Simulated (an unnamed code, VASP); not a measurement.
**K in VASP and in the unnamed code**

The input INCAR:

```
SYSTEM = K
PREC = Accurate ; ENCUT = 520
EDIFF = 1E-6 ; ISMEAR = 0
SIGMA = 0.1 ; LREAL = .False.
LASPH = .True. ; NELM = 80
ALGO = Fast ; ISIF = 2
LWAVE = .False. ; LCHARG = .False.
GGA = PE ; NBANDS = 10
```

Contents of KPOINTS:

```
regular mesh
0
Gamma
  4 4 10
  0 0 0
```

The input POSCAR:

```
K
1.0
    9.8013076797      0.0000000000     -0.6047763354
    0.0000000000     10.1590328820      0.0000000000
   -0.2594758998      0.0000000000      4.2630160498
K
1
Direct
    0.0000000000      0.0000000000      0.0000000000
```

Input for the unnamed code:

```yaml
crystal:
  lattice:
    - [9.8013076797, 0.0, -0.6047763354]
    - [0.0, 10.159032882, 0.0]
    - [-0.2594758998, 0.0, 4.2630160498]
  atoms:
    - { symbol: K, position: [0.0, 0.0, 0.0] }
basis:
  ecutwfc: 420
kpoints:
  mp_grid: { grid: [4, 4, 10] }
hamiltonian:
  xc: pbe
scf:
  occupations: { method: gaussian, width: 0.1 }
output:
  forces: true
  stress: true
  eigenvalues: true
```

Alike in both runs: task single point; functional PBE; k mesh 4 × 4 × 10; occupations gaussian, width 0.1 eV; no spin polarisation.

|  | VASP | unnamed code |
| --- | --- | --- |
| version | VASP 6.6.1 | unnamed code |
| potentials or method | VASP PAW PBE potentials, release 64 (K_sv), cutoff 520 eV | scalar-relativistic, plane waves, PAW |
| valence electrons in the cell | 9 | 9 |

```tsv
	VASP	unnamed code	unnamed code less VASP
gap on the k mesh at the Fermi level (eV)	none	none	-
pressure (GPa)	0.0	0.0	0.00
```

A gap of «none» marks a metal or a gap that the smearing closes.

Run times:

|  | VASP | unnamed code |
| --- | --- | --- |
| wall time | not given | 28 s |
| run on | 1 core | 1 thread |
| processor | Intel Xeon Platinum 8488C (Sapphire Rapids) | not recorded |
| launch command | `mpirun -np 1 vasp_std > vasp.out` | `dft run input.yaml --threads 1 --pin off --max-ram 1331MiB --backend cpu --events-out ev --progress --plain --runs-dir out` |

Each run was timed once on a shared host, so it is rough. A time includes anything else that the run computed. The unnamed code was a development build.
